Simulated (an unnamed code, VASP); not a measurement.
# Two plane-wave programs on NiI2

INCAR

```
SYSTEM = NiI2
PREC = Accurate
ENCUT = 520
EDIFF = 1E-6
ISMEAR = 0
SIGMA = 0.05
LREAL = .False.
LASPH = .True.
NELM = 150
ALGO = Normal
ISIF = 2
LWAVE = .False.
LCHARG = .False.
ISPIN = 2
MAGMOM = 2 -2 0 0 0 0
LORBIT = 11
LMAXMIX = 4
LDAU = .True.
LDAUTYPE = 2
LDAUL = 2 -1
LDAUU = 7.2 0
LDAUJ = 0 0
LDAUPRINT = 1
NBANDS = 37
```

File KPOINTS:

```
Automatic mesh
0
Gamma
  4 4 2
  0 0 0
```

Contents of POSCAR:

```
NiI2
1.0
    1.9368721813      1.1182536753      6.6153351981
   -1.9368721813      1.1182536753      6.6153351981
    0.0000000000     -4.4730147010     13.2306703963
Ni I
2 4
Direct
    1.0000000000      1.0000000000      1.0000000000
    1.0000000000      1.0000000000      0.5000000000
    0.2568162273      0.2568162273      0.1284081137
    0.7431837727      0.7431837727      0.3715918863
    0.2568162273      0.2568162273      0.6284081137
    0.7431837727      0.7431837727      0.8715918863
```

Input for the unnamed code:

```yaml
crystal:
  lattice:
    - [1.9368721813, 1.1182536753, 6.6153351981]
    - [-1.9368721813, 1.1182536753, 6.6153351981]
    - [0.0, -4.473014701, 13.2306703963]
  atoms:
    - { symbol: Ni, position: [1.0, 1.0, 1.0], spin: 2.0 }
    - { symbol: I, position: [0.2568162273, 0.2568162273, 0.1284081137] }
    - { symbol: I, position: [0.7431837727, 0.7431837727, 0.3715918863] }
    - { symbol: Ni, position: [1.0, 1.0, 0.5], spin: -2.0 }
    - { symbol: I, position: [0.2568162273, 0.2568162273, 0.6284081137] }
    - { symbol: I, position: [0.7431837727, 0.7431837727, 0.8715918863] }
basis:
  ecutwfc: 420
  ecutrho_ratio: 4
kpoints:
  mp_grid: { grid: [4, 4, 2] }
hamiltonian:
  xc: lda
  hubbard: { sites: [{ species: Ni, l: d, u_eff: 7.2 }] }
scf:
  occupations: { method: gaussian, width: 0.05 }
output:
  forces: true
  stress: true
  eigenvalues: true
  populations: true
  hubbard: { sites: [{ species: Ni, l: d }] }
  write_density: true
  write_potential: true
  elf: true
  volumetric_format: npy
magnetization:
  spin_polarized: true
```

Alike in both runs: task single point; functional LDA; k mesh 4 × 4 × 2; occupations gaussian, width 0.05 eV; collinear spin; Hubbard terms Ni d U = 7.2 eV.

|  | VASP | unnamed code |
| --- | --- | --- |
| version | VASP 6.6.1 | unnamed code |
| potentials or method | VASP PAW LDA potentials, release 64 (Ni, I) | scalar-relativistic, plane waves, PAW |
| plane-wave cutoff (eV) | 520 | 420 |
| valence electrons in the cell | 48 | 104 |

```tsv
	VASP	unnamed code	unnamed code less VASP
gap on the k mesh at the Fermi level (eV)	1.28	1.02	-0.261
least direct gap on the mesh (eV)	1.39	1.12	-0.267
pressure (GPa)	-0.9	-0.3	+0.61
rms of the force components (eV/Å)	0.031	0.013	-0.0178
net moment per atom (μB)	0.00	0.00	0.000
size of the moment on the site where the two differ most (μB)	1.51	1.43	-0.075
```

LDA's correlation is that of Perdew and Zunger in VASP and of Perdew and Wang (1992) in the unnamed code. Site moments also hang on the region over which each program counts them. The programs project onto different local orbitals, so the same U acts differently, and such runs can settle in different states. VASP's potentials hold 48 valence electrons a cell and the unnamed code's 104, so a difference there can come from the potentials and not from the codes.

The k mesh is coarse, so the values compare programs but aren't converged. Spin-orbit coupling is off throughout.

Time and hardware:

|  | unnamed code | VASP |
| --- | --- | --- |
| wall time | 39 s | not given |
| run on | 4 threads | 1 core |
| processor | Arm Neoverse V2 | Intel Xeon Platinum 8259CL (Skylake/Cascade Lake) |
| launch command | `dft run input.yaml --threads 4 --pin off --max-ram 9216MiB --backend cpu --events-out ev --progress --plain --runs-dir out` | `mpirun -np 1 vasp_std > vasp.out` |

Each time is that of a single run on a host shared with other jobs, which can slow it. A time includes anything else that the run computed. The unnamed code was a development build. These times show the scale of the cost.
